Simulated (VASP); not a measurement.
Al3B2W, 6 atoms in the cell. It takes space group Amm2 (No. 38, orthorhombic). The conventional cell has a = 3.053 Å, b = 3.342 Å, c = 14.045 Å, α = 90.00°, β = 90.00°, γ = 90.00°. Al (site symmetry mm2) has 1 B at 2.31 Å and 4 W at 2.67 Å and 7 Al at 2.74 to 3.05 Å within 3.1 Å. Within 3.1 Å of Al (site symmetry mm2) lie 6 B at 2.38 to 2.39 Å and 8 Al at 2.74 to 3.05 Å and 1 W at 2.97 Å. Al (site symmetry mm2) has 6 B at 2.43 to 2.46 Å and 4 W at 2.71 Å and 5 Al at 2.91 to 3.05 Å within 3.2 Å. Within 2.5 Å of B (site symmetry mm2) lie 2 B at 1.79 Å and 1 W at 2.37 Å and 6 Al at 2.38 to 2.43 Å. B (site symmetry mm2) has 2 B at 1.79 Å and 7 Al at 2.31 to 2.46 Å within 2.5 Å. Within 3.1 Å of W (site symmetry mm2) lie 1 B at 2.37 Å and 9 Al at 2.67 to 2.97 Å and 2 W at 3.05 Å. 

- Program: VASP 6.6.1
- Task: single point
- Functional: PBE
- Potentials or basis: VASP PAW PBE potentials, release 64 (Al, B, W_sv)
- Cutoff: 500 eV
- k mesh: 6 × 6 × 6
- Occupations: gaussian, width 0.1 eV
- Spin: no spin polarisation
- Dipole correction: no
- Further INCAR settings: ALGO = Normal; EDIFF = 1e-06; NBANDS = 24

Potentials or basis: VASP PAW PBE potentials, release 64 (Al, B, W_sv).

Command:

```console
$ cat potpaw_PBE.64/Al/POTCAR potpaw_PBE.64/B/POTCAR potpaw_PBE.64/W_sv/POTCAR > POTCAR
$ mpirun -np 1 vasp_std > vasp.out
```

Hardware: 1 thread of Intel Xeon 8481C (shared host).

Problem. How long does it take, and how much memory?

Solution. Run time: 2.2 min on 1 thread of Intel Xeon 8481C (shared host), peak memory 0.3 GiB. Counts: scf iterations 14, k points 52.
